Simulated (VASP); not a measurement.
# AgO2 (Pnnm) in VASP: notebook

Runs on AgO2. Level: PBE. Tasks: single point.

Program: VASP 6.6.1. These are calculated values, not measurements. Logs are shortened: lines on timing, memory, paths and dates and some standing lists are left out, and cuts for length are marked.

## 1. The cell of the first run

It takes space group Pnnm (No. 58, orthorhombic). The conventional cell has a = 4.120 Å, b = 5.195 Å, c = 3.472 Å, α = 90.00°, β = 90.00°, γ = 90.00°. Ag (site symmetry 2/m) has 12 O at 2.25 to 3.17 Å within 3.2 Å. O (site symmetry m) has 1 O at 1.39 Å within 1.9 Å.

## 2. Single point, PBE (12.39 Å³/atom)

File INCAR:

```
PREC = Accurate ; ENCUT = 520
EDIFF = 1E-6 ; ISMEAR = 0
SIGMA = 0.1 ; LREAL = False
LASPH = True ; NELM = 60
ALGO = Normal ; ISIF = 2
LWAVE = False ; LCHARG = False
GGA = PE ; NBANDS = 32
```

File KPOINTS:

```
Automatic mesh
0
Gamma
  8 6 10
```

File POSCAR:

```
AgO2
1.0
    4.1201086275      0.0000000000      0.0000000000
    0.0000000000      5.1952746235      0.0000000000
    0.0000000000      0.0000000000      3.4723448163
Ag O
2 4
Direct
    0.0000000000      0.0000000000      0.0000000000
    0.5000000000      0.5000000000      0.5000000000
    0.8644729763      0.5800037652      0.0000000000
    0.1355270237      0.4199962348      0.0000000000
    0.3644729763      0.9199962348      0.5000000000
    0.6355270237      0.0800037652      0.5000000000
```

Potentials or basis: VASP PAW PBE potentials, release 64 (Ag, O).

The run is started by

```
cat potpaw_PBE.64/Ag/POTCAR potpaw_PBE.64/O/POTCAR > POTCAR
mpirun -np 1 vasp_std > vasp.out
```

OUTCAR:

```text
PREC = Accurate
   ENCUT = 520
   EDIFF = 1E-6
   ISMEAR = 0
   LREAL = False
   LASPH = True
   NELM = 60
   ISIF = 2
   GGA = PE

 ion  position               nearest neighbor table
   1  0.000  0.000  0.000-   3 2.25   4 2.25   5 2.33   6 2.33   5 2.33   6 2.33
   2  0.500  0.500  0.500-   5 2.25   6 2.25   3 2.33   4 2.33   3 2.33   4 2.33
   3  0.864  0.580  0.000-   4 1.39   1 2.25   2 2.33   2 2.33
   4  0.136  0.420  0.000-   3 1.39   1 2.25   2 2.33   2 2.33
   5  0.364  0.920  0.500-   6 1.39   2 2.25   1 2.33   1 2.33
   6  0.636  0.080  0.500-   5 1.39   2 2.25   1 2.33   1 2.33

  LATTYP: Found a simple orthorhombic cell.
 ALAT       =     3.4723448163
 B/A-ratio  =     1.1865493911
 C/A-ratio  =     1.4961862656

  Lattice vectors:

 A1 = (   0.0000000000,   0.0000000000,   3.4723448163)
 A2 = (   4.1201086275,   0.0000000000,   0.0000000000)
 A3 = (   0.0000000000,   5.1952746235,   0.0000000000)

Analysis of symmetry for initial positions (statically):
=====================================================================
 Subroutine PRICEL returns:
 Original cell was already a primitive cell.

 Routine SETGRP: Setting up the symmetry group for a
 simple orthorhombic supercell.

 Subroutine GETGRP returns: Found  8 space group operations
 (whereof  4 operations were pure point group operations)
 out of a pool of  8 trial point group operations.

The static configuration has the point symmetry C_2h.
 The point group associated with its full space group is D_2h.

Analysis of symmetry for dynamics (positions and initial velocities):
=====================================================================
 Subroutine PRICEL returns:
 Original cell was already a primitive cell.

 Routine SETGRP: Setting up the symmetry group for a
 simple orthorhombic supercell.

 Subroutine GETGRP returns: Found  8 space group operations
 (whereof  4 operations were pure point group operations)
 out of a pool of  8 trial point group operations.

The dynamic configuration has the point symmetry C_2h.
 The point group associated with its full space group is D_2h.

 Subroutine INISYM returns: Found  8 space group operations
 (whereof  4 operations are pure point group operations),
 and found     1 'primitive' translations

----------------------------------------------------------------------------------------

                                     Primitive cell

  volume of cell :      74.3259

  direct lattice vectors                    reciprocal lattice vectors
     4.120108627  0.000000000  0.000000000     0.242712047  0.000000000  0.000000000
     0.000000000  5.195274623  0.000000000     0.000000000  0.192482606  0.000000000
     0.000000000  0.000000000  3.472344816     0.000000000  0.000000000  0.287989832

  length of vectors
     4.120108627  5.195274623  3.472344816     0.242712047  0.192482606  0.287989832

  position of ions in fractional coordinates (direct lattice)
     0.000000000  0.000000000  0.000000000
     0.500000000  0.500000000  0.500000000
     0.864472976  0.580003765  0.000000000
     0.135527024  0.419996235  0.000000000
     0.364472976  0.919996235  0.500000000
     0.635527024  0.080003765  0.500000000

  ion indices of the primitive-cell ions
   primitive index   ion index
                 1           1
                 2           2
                 3           3
                 4           4
                 5           5
                 6           6

----------------------------------------------------------------------------------------

 KPOINTS: Automatic mesh

Automatic generation of k-mesh.
 Grid dimensions read from file:
 generate k-points for:    8    6   10

 Generating k-lattice:

  Cartesian coordinates                     Fractional coordinates (reciprocal lattice)
     0.030339006  0.000000000  0.000000000     0.125000000  0.000000000  0.000000000
     0.000000000  0.032080434  0.000000000     0.000000000  0.166666667  0.000000000
     0.000000000  0.000000000  0.028798983     0.000000000  0.000000000  0.100000000

  Length of vectors
     0.030339006  0.032080434  0.028798983

  Shift w.r.t. Gamma in fractional coordinates (k-lattice)
     0.000000000  0.000000000  0.000000000

 Subroutine IBZKPT returns following result:
 ===========================================

 Found    120 irreducible k-points:

 Following reciprocal coordinates:
            Coordinates               Weight
  0.000000  0.000000  0.000000      1.000000
  0.125000  0.000000  0.000000      2.000000
  0.250000  0.000000  0.000000      2.000000
  0.375000  0.000000  0.000000      2.000000
  0.500000  0.000000  0.000000      1.000000
  0.000000  0.166667  0.000000      2.000000
[... 16 lines left out ...]
  0.250000  0.000000  0.100000      4.000000
  0.375000  0.000000  0.100000      4.000000
 [... further k-points ...]
   k-points           NKPTS =    120   k-points in BZ     NKDIM =    120   number of bands    NBANDS=     32
   number of dos      NEDOS =    301   number of ions     NIONS =      6
   total plane-waves  NPLWV =  35840
   dimension x,y,z NGX =    32 NGY =   40 NGZ =   28
   dimension x,y,z NGXF=    64 NGYF=   80 NGZF=   56
   ions per type =               2   4
   NGX,Y,Z   is equivalent  to a cutoff of  12.91, 12.80, 13.41 a.u.
   NGXF,Y,Z  is equivalent  to a cutoff of  25.82, 25.60, 26.81 a.u.
 SYSTEM =  unknown system
   PREC   = accura    normal or accurate (medium, high low for compatibility)
   ISTART =      0    job   : 0-new  1-cont  2-samecut
   ICHARG =      2    charge: 1-file 2-atom 10-const
   ISPIN  =      1    spin polarized calculation?
   LNONCOLLINEAR =      F non collinear calculations
   LSORBIT =      F    spin-orbit coupling
   LASPH  =      T    aspherical Exc in radial PAW
   ENCUT  =  520.0 eV  38.22 Ry    6.18 a.u.   7.66  9.66  6.46*2*pi/ulx,y,z
   NELM   =     60;   NELMIN=  2; NELMDL= -5     # of ELM steps
   EDIFF  = 0.1E-05   stopping-criterion for ELM
   LREAL  =      F    real-space projection
   EDIFFG = 0.1E-04   stopping-criterion for IOM
   NSW    =      0    number of steps for IOM
   IBRION =     -1    ionic relax: 0-MD 1-quasi-New 2-CG
   NFREE  =      0    steps in history (QN), initial steepest desc. (CG)
   ISIF   =      2    stress and relaxation
   ISYM   =      2    0-nonsym 1-usesym 2-fastsym
   POTIM  = 0.5000    time-step for ionic-motion
   TEBEG  =    0.0;   TEEND  =   0.0 temperature during run
   PSTRESS=    0.0 pullay stress
   NELECT =      46.0000    total number of electrons
   NUPDOWN=      -1.0000    fix difference up-down
   EMIN   =  10.00;   EMAX   =-10.00  energy-range for DOS
   EFERMI =   0.00;   METHOD = LEGACY
   ISMEAR =     0;   SIGMA  =   0.10  broadening in eV -4-tet -1-fermi 0-gaus
   EFERMI_NEDOS =   21; number of points for ismear=-14 and -15
   IALGO  =     38    algorithm
   IMIX   =      4    mixing-type and parameters
     AMIX     =   0.40;   BMIX     =  1.00
     AMIX_MAG =   1.60;   BMIX_MAG =  1.00
  volume/ion in A,a.u.               =      12.39        83.60
  Fermi-wavevector in a.u.,A,eV,Ry     =   1.395128  2.636410 26.482142  1.946383
  Thomas-Fermi vector in A             =   2.518610
   LORBIT       =      0    0 simple, 1 ext, 2 COOP (PROOUT), +10 PAW based schemes
   GGA     = PE    functional components
   LHFCALC =     F    Hartree Fock is set to
   AEXX    =    0.0000 exact exchange contribution
   IVDW    =     0    specifies the selected vdW correction
   LEPSILON=     F    determine dielectric tensor
   LRPA    =     F    only Hartree local field effects (RPA)
 non-spin polarized calculation
 Gauss-broadening in eV      SIGMA  =   0.10
  energy-cutoff  :      520.00
  volume of cell :       74.33
 maximum number of plane-waves:      2048
 NGX is ok and might be reduce to    32
   NGX = 15   NGY = 19   NGZ = 13

 number of electron      45.9999990 magnetization

 Free energy of the ion-electron system (eV)
  ---------------------------------------------------
  ext. energy  EPLUGINS =         0.00000000
  ---------------------------------------------------
  free energy    TOTEN  =       -25.04685169 eV

  energy without entropy =      -25.02973353  energy(sigma->0) =      -25.03829261

 E-fermi :   4.7569     XC(G=0): -10.8465

 val. band max:        4.7458324928   @ k =   0.3750   0.3333   0.5000
 cond. band min:       4.7576709236   @ k =   0.0000   0.3333   0.1000
 fundamental gap:      0.0118384308
 Fermi energy:         4.7569429151

 k-point     1 :       0.0000    0.0000    0.0000
  band No.  band energies     occupation
      1     -18.7263      2.00000
      2     -18.4892      2.00000
      3     -10.8059      2.00000
      4     -10.7191      2.00000
      5      -3.4707      2.00000
      6      -3.3838      2.00000
[... 24 lines left out ...]
     31      15.5308      0.00000
     32      17.8431      0.00000

 k-point     2 :       0.1250    0.0000    0.0000
  band No.  band energies     occupation
      1     -18.7082      2.00000
      2     -18.4885      2.00000
      3     -10.8450      2.00000
      4     -10.7710      2.00000
      5      -3.4657      2.00000
      6      -3.2934      2.00000
[... 24 lines left out ...]
     31      16.3914      0.00000
     32      16.7049      0.00000

 k-point     3 :       0.2500    0.0000    0.0000
  band No.  band energies     occupation
      1     -18.6602      2.00000
      2     -18.4906      2.00000
      3     -10.9390      2.00000
      4     -10.8925      2.00000
      5      -3.4193      2.00000
      6      -3.0911      2.00000
[... 24 lines left out ...]
     31      15.0073      0.00000
     32      15.7573      0.00000

 k-point     4 :       0.3750    0.0000    0.0000
  band No.  band energies     occupation
      1     -18.5985      2.00000
      2     -18.5059      2.00000
      3     -11.0309      2.00000
      4     -11.0108      2.00000
      5      -3.2917      2.00000
      6      -2.9796      2.00000
[... 24 lines left out ...]
     31      13.9808      0.00000
     32      14.7669      0.00000

 k-point     5 :       0.5000    0.0000    0.0000
  band No.  band energies     occupation
      1     -18.5426      2.00000
      2     -18.5426      2.00000
      3     -11.0638      2.00000
      4     -11.0638      2.00000
      5      -3.1015      2.00000
      6      -3.1015      2.00000
[... 584 lines left out ...]
     31      15.4399      0.00000
     32      17.1656      0.00000

 k-point    22 :       0.1250    0.0000    0.1000
  band No.  band energies     occupation
      1     -18.6957      2.00000
      2     -18.4864      2.00000
      3     -10.8452      2.00000
      4     -10.7745      2.00000
      5      -3.4428      2.00000
      6      -3.2689      2.00000
[... 24 lines left out ...]
     31      16.0989      0.00000
     32      16.6983      0.00000

 k-point    23 :       0.2500    0.0000    0.1000
  band No.  band energies     occupation
      1     -18.6506      2.00000
      2     -18.4892      2.00000
      3     -10.9317      2.00000
      4     -10.8862      2.00000
      5      -3.3933      2.00000
      6      -3.0948      2.00000
[... 24 lines left out ...]
     31      15.0524      0.00000
     32      15.7444      0.00000

 k-point    24 :       0.3750    0.0000    0.1000
  band No.  band energies     occupation
      1     -18.5926      2.00000
      2     -18.5046      2.00000
      3     -11.0159      2.00000
      4     -10.9956      2.00000
      5      -3.2681      2.00000
      6      -2.9952      2.00000
[... 24 lines left out ...]
     31      14.0343      0.00000
     32      14.8386      0.00000

 [... further k-points ...]
[... 5 lines left out ...]
  --------------------------------------------------------------------------------------
  -------------------------------------------------------------------------------------
  Total        2.9312903      2.7521566      2.4319708     -0.0000000      0.0000000      0.0000000
  in kB       63.1872418     59.3258142     52.4238513     -0.0000000      0.0000000      0.0000000
  external PRESSURE =      58.3123024 kB  Pullay stress =       0.0000000 kB

 VOLUME and BASIS-vectors are now :
 -----------------------------------------------------------------------------
  energy-cutoff  :      520.00
  volume of cell :       74.33
      direct lattice vectors                 reciprocal lattice vectors
     4.120108627  0.000000000  0.000000000     0.242712047  0.000000000  0.000000000
     0.000000000  5.195274623  0.000000000     0.000000000  0.192482606  0.000000000
     0.000000000  0.000000000  3.472344816     0.000000000  0.000000000  0.287989832

 POSITION                                       TOTAL-FORCE (eV/Angst)
 -----------------------------------------------------------------------------------
      0.00000      0.00000      0.00000         0.000000      0.000000      0.000000
      2.06005      2.59764      1.73617         0.000000      0.000000      0.000000
      3.56172      3.01328      0.00000        -0.227209      0.166535     -0.000000
      0.55839      2.18200      0.00000         0.227209     -0.166535      0.000000
      1.50167      4.77963      1.73617        -0.227209     -0.166535     -0.000000
      2.61844      0.41564      1.73617         0.227209      0.166535      0.000000
 -----------------------------------------------------------------------------------
    total drift:                                0.000000      0.000000      0.000000

  FREE ENERGIE OF THE ION-ELECTRON SYSTEM (eV)
  ---------------------------------------------------
  free  energy   TOTEN  =       -25.0468516923 eV

  energy  without entropy=      -25.0297335306  energy(sigma->0) =      -25.03829261
```

It took 3.5 min on 1 thread of Oxide Virtual Turin-like, shared host; peak memory 0.31 GiB.

Results:

```yaml
Free_energy: -25.0469 eV
Pressure: 5.8 GPa
Largest_force: 0.282 eV/Å
Band_gap_on_the_k_mesh: zero (bands 23 and 24 overlap by 2.28 eV)
```

Forces in eV/Å, atoms in the order of the input:
```
Ag   0.000  0.000  0.000
Ag   0.000  0.000  0.000
O   -0.227  0.167  0.000
O    0.227 -0.167  0.000
O   -0.227 -0.167  0.000
O    0.227  0.167  0.000
```

Caveat: the cell stands under pressure.

[end of part 1 of 3]
